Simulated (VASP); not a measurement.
# Cr (Im-3m) in VASP: a series of runs

Cr is run at these levels: PBE; tasks: relaxation of cell and atoms, single point.

All numbers are computed with VASP 6.6.1; they aren't measurements. Logs are shortened: lines on timing, memory, paths and dates and some standing lists are left out, and cuts for length are marked.

### Step 1. The cell of the first run

Symmetry: Im-3m, No. 229, cubic system. The conventional cell has a = 2.849 Å, b = 2.849 Å, c = 2.849 Å, α = 90.00°, β = 90.00°, γ = 90.00°. Cr (site symmetry m-3m) has 14 Cr at 2.47 to 2.85 Å within 3.3 Å.

### Step 2. Relaxation of cell and atoms, PBE

Contents of INCAR:

```
SYSTEM = Cr
  ALGO = Normal
  EDIFF = 1E-7
  EDIFFG = -0.002
  ENCUT = 500
  GGA = PE
  GGA_COMPAT = .FALSE.
  IBRION = 2
  ISIF = 3
  ISMEAR = 0
  LASPH = .TRUE.
  LCHARG = .FALSE.
  LREAL = .FALSE.
  LWAVE = .FALSE.
  NELM = 120
  NELMIN = 4
  NSW = 100
  PREC = Accurate
  SIGMA = 0.1
```

Contents of KPOINTS:

```
k-points
0
G
  20 20 20
  0 0 0
```

Contents of POSCAR:

```
Cr
1.0
   -1.4244740891      1.4244740891      1.4244740891
    1.4244740891     -1.4244740891      1.4244740891
    1.4244740891      1.4244740891     -1.4244740891
Cr
1
Direct
    0.0000000000      0.0000000000      0.0000000000
```

Potentials or basis: VASP PAW PBE potentials, release 64 (Cr_pv).

Launch:

```sh
> cat potpaw_PBE.64/Cr_pv/POTCAR > POTCAR
> mpirun -np 1 vasp_std > vasp.out
```

OUTCAR:

```text
SYSTEM = Cr
   EDIFF = 1E-7
   EDIFFG = -0.002
   ENCUT = 500
   GGA = PE
   IBRION = 2
   ISIF = 3
   ISMEAR = 0
   LASPH = .TRUE.
   LREAL = .FALSE.
   NELM = 120
   NELMIN = 4
   NSW = 100
   PREC = Accurate

 ion  position               nearest neighbor table
   1  0.000  0.000  0.000-

  LATTYP: Found a body centered cubic cell.
 ALAT       =     2.8489481782

  Lattice vectors:

 A1 = (  -1.4244740891,   1.4244740891,   1.4244740891)
 A2 = (   1.4244740891,  -1.4244740891,   1.4244740891)
 A3 = (   1.4244740891,   1.4244740891,  -1.4244740891)

Analysis of symmetry for initial positions (statically):
=====================================================================
 Subroutine PRICEL returns:
 Original cell was already a primitive cell.

 Routine SETGRP: Setting up the symmetry group for a
 body centered cubic supercell.

 Subroutine GETGRP returns: Found 48 space group operations
 (whereof 48 operations were pure point group operations)
 out of a pool of 48 trial point group operations.

The static configuration has the point symmetry O_h .

Analysis of symmetry for dynamics (positions and initial velocities):
=====================================================================
 Subroutine PRICEL returns:
 Original cell was already a primitive cell.

 Routine SETGRP: Setting up the symmetry group for a
 body centered cubic supercell.

 Subroutine GETGRP returns: Found 48 space group operations
 (whereof 48 operations were pure point group operations)
 out of a pool of 48 trial point group operations.

The dynamic configuration has the point symmetry O_h .

 Subroutine INISYM returns: Found 48 space group operations
 (whereof 48 operations are pure point group operations),
 and found     1 'primitive' translations

----------------------------------------------------------------------------------------

                                     Primitive cell

  volume of cell :      11.5618

  direct lattice vectors                    reciprocal lattice vectors
    -1.424474089  1.424474089  1.424474089     0.000000000  0.351006736  0.351006736
     1.424474089 -1.424474089  1.424474089     0.351006736  0.000000000  0.351006736
     1.424474089  1.424474089 -1.424474089     0.351006736  0.351006736  0.000000000

  length of vectors
     2.467261496  2.467261496  2.467261496     0.496398486  0.496398486  0.496398486
[... 96 lines left out ...]
   IALGO  =     38    algorithm
   IMIX   =      4    mixing-type and parameters
     AMIX     =   0.40;   BMIX     =  1.00
     AMIX_MAG =   1.60;   BMIX_MAG =  1.00
  volume/ion in A,a.u.               =      11.56        78.02
  Fermi-wavevector in a.u.,A,eV,Ry     =   1.657527  3.132272 37.380603  2.747397
  Thomas-Fermi vector in A             =   2.745265
   LORBIT       =      0    0 simple, 1 ext, 2 COOP (PROOUT), +10 PAW based schemes
   GGA     = PE    functional components
   LHFCALC =     F    Hartree Fock is set to
   AEXX    =    0.0000 exact exchange contribution
   IVDW    =     0    specifies the selected vdW correction
   LEPSILON=     F    determine dielectric tensor
   LRPA    =     F    only Hartree local field effects (RPA)
 conjugate gradient relaxation of ions
 non-spin polarized calculation
 Gauss-broadening in eV      SIGMA  =   0.10
  energy-cutoff  :      500.00
  volume of cell :       11.56
 maximum number of plane-waves:       321
 NGX is ok and might be reduce to    18

--------------------------------------- Ionic step        1  -------------------------------------------

 number of electron      11.9999993 magnetization

 Free energy of the ion-electron system (eV)
  ---------------------------------------------------
  ext. energy  EPLUGINS =         0.00000000
  ---------------------------------------------------
  free energy    TOTEN  =        -9.51849936 eV

  energy without entropy =       -9.51505267  energy(sigma->0) =       -9.51677601

------------------------ aborting loop because EDIFF is reached ----------------------------------------

  FORCE on cell =-STRESS in cart. coord.  units (eV):
  Direction    XX          YY          ZZ          XY          YZ          ZX
  --------------------------------------------------------------------------------------
  -------------------------------------------------------------------------------------
  Total       -0.0701845     -0.0701845     -0.0701845      0.0000000      0.0000000      0.0000000
  in kB       -9.7258620     -9.7258620     -9.7258620      0.0000000      0.0000000      0.0000000
  external PRESSURE =      -9.7258620 kB  Pullay stress =       0.0000000 kB
[... 57 lines left out ...]
--------------------------------------- Ionic step        3  -------------------------------------------

 number of electron      11.9999996 magnetization

 Free energy of the ion-electron system (eV)
  ---------------------------------------------------
  ext. energy  EPLUGINS =         0.00000000
  ---------------------------------------------------
  free energy    TOTEN  =        -9.51862802 eV

  energy without entropy =       -9.51520055  energy(sigma->0) =       -9.51691429

 E-fermi :  11.0302     XC(G=0): -13.6896

 val. band max:       11.0258908750   @ k =   0.4500   0.1000   0.0000
 cond. band min:      11.0390965149   @ k =  -0.1500   0.2000   0.1000
 fundamental gap:      0.0132056399
 Fermi energy:        11.0301541805

 k-point     1 :       0.0000    0.0000    0.0000
  band No.  band energies     occupation
      1     -31.7107      2.00000
      2     -31.7107      2.00000
      3     -31.7107      2.00000
      4       3.1448      2.00000
      5      10.0974      2.00000
      6      10.0974      2.00000
      7      10.0974      2.00000
      8      12.1583      0.00000
      9      12.1583      0.00000
     10      18.1221      0.00000
[... 287 lines left out ...]
 k-point    24 :       0.2500    0.1000    0.0000
  band No.  band energies     occupation
      1     -32.3340      2.00000
      2     -31.9116      2.00000
      3     -31.7457      2.00000
      4       6.3385      2.00000
      5       9.0452      2.00000
      6       9.5689      2.00000
      7      11.7810      0.00000
      8      12.4380      0.00000
      9      12.7754      0.00000
     10      18.1210      0.00000

 [... further k-points ...]

------------------------ aborting loop because EDIFF is reached ----------------------------------------

  FORCE on cell =-STRESS in cart. coord.  units (eV):
  Direction    XX          YY          ZZ          XY          YZ          ZX
  --------------------------------------------------------------------------------------
  -------------------------------------------------------------------------------------
  Total        0.0004405      0.0004405      0.0004405     -0.0000000      0.0000000     -0.0000000
  in kB        0.0612709      0.0612709      0.0612709     -0.0000000      0.0000000     -0.0000000
  external PRESSURE =       0.0612709 kB  Pullay stress =       0.0000000 kB
[... 16 lines left out ...]
  FREE ENERGIE OF THE ION-ELECTRON SYSTEM (eV)
  ---------------------------------------------------
  free  energy   TOTEN  =        -9.5186280239 eV

  energy  without entropy=       -9.5152005527  energy(sigma->0) =       -9.51691429

 reached required accuracy - stopping structural energy minimisation
```

It took 40 s on 1 thread of Intel Xeon 8481C, shared host; peak memory 0.15 GiB.

Results:

```
Free energy                           : -9.5186 eV
Relaxed volume                        : 11.52 Å³/atom
Relaxed cell                          : a = 2.464 Å, b = 2.464 Å, c = 2.464 Å, α = 109.47°, β = 109.47°, γ = 109.47°
Space group after relaxing (to 0.1 Å) : Im-3m (No. 229)
Energy gained by relaxing             : 0.1 meV/atom
Ionic steps                           : 3
Pressure after relaxing               : 0.0 GPa
Band gap on the k mesh                : zero (bands 6 and 7 overlap by 3.37 eV)
```

The path:
| step | energy change (eV) | largest force (eV/Å) | pressure (GPa) | volume (Å³) |
| --- | --- | --- | --- | --- |
| 1 | 0.0000 | 0.0000 | -0.97 | 11.56 |
| 2 | 0.0003 | 0.0000 | 1.73 | 11.44 |
| 3 | -0.0001 | 0.0000 | 0.01 | 11.52 |

Final structure:
```
Cr
1.0
    -1.42273    1.42273    1.42273
     1.42273   -1.42273    1.42273
     1.42273    1.42273   -1.42273
Cr
1
Direct
  0.00000 0.00000 0.00000
```

Caveat: the run has no spin polarisation. Spin polarisation is off, so any magnetic state and its effect on volume and gap are missing.

### Step 3. Single point, PBE

Contents of INCAR:

```
SYSTEM = Cr
  PREC = Accurate
  ENCUT = 500
  EDIFF = 1E-6
  ISMEAR = 0
  SIGMA = 0.1
  LREAL = .FALSE.
  LASPH = .TRUE.
  NELM = 120
  ALGO = Normal
  ISIF = 2
  LWAVE = .FALSE.
  LCHARG = .FALSE.
  GGA = PE
  NBANDS = 12
  GGA_COMPAT = .FALSE.
```

Contents of KPOINTS:

```
Automatic mesh
0
G
  20 20 20
  0 0 0
```

Contents of POSCAR:

```
Cr
1.0
   -1.4238877286      1.4238877286      1.4238877286
    1.4238877286     -1.4238877286      1.4238877286
    1.4238877286      1.4238877286     -1.4238877286
Cr
1
Direct
    0.0000000000      0.0000000000      0.0000000000
```

Potentials or basis: VASP PAW PBE potentials, release 64 (Cr_pv).

Launch:

```sh
> cat potpaw_PBE.64/Cr_pv/POTCAR > POTCAR
> mpirun -np 1 vasp_std > vasp.out
```

Wall time 18 s (1 thread of Intel Xeon 8481C, shared host); peak memory 0.14 GiB.

It converged, with:

```
Free energy            : -9.5186 eV
Pressure               : -1.3 GPa
Band gap on the k mesh : zero (bands 6 and 7 overlap by 3.36 eV)
```

Levels at points of the mesh, in eV from the Fermi level:
```csv
k point,band 3,band 4,band 5,band 6,band 7,band 8,band 9,band 10
"(0.00, 0.00, 0.00)",-42.74,-7.88,-0.93,-0.93,-0.93,1.13,1.13,7.09
"(0.50, 0.00, 0.00)",-42.75,-4.45,-2.48,1.10,1.12,1.46,2.82,7.08
"(0.50, 0.50, 0.50)",-43.37,-4.33,-4.33,2.43,2.43,2.43,7.09,10.59
```

Caveat: an empty level that is flat over the whole mesh can mark a ghost state of the potentials, or a narrow d or f band; the run has no spin polarisation.
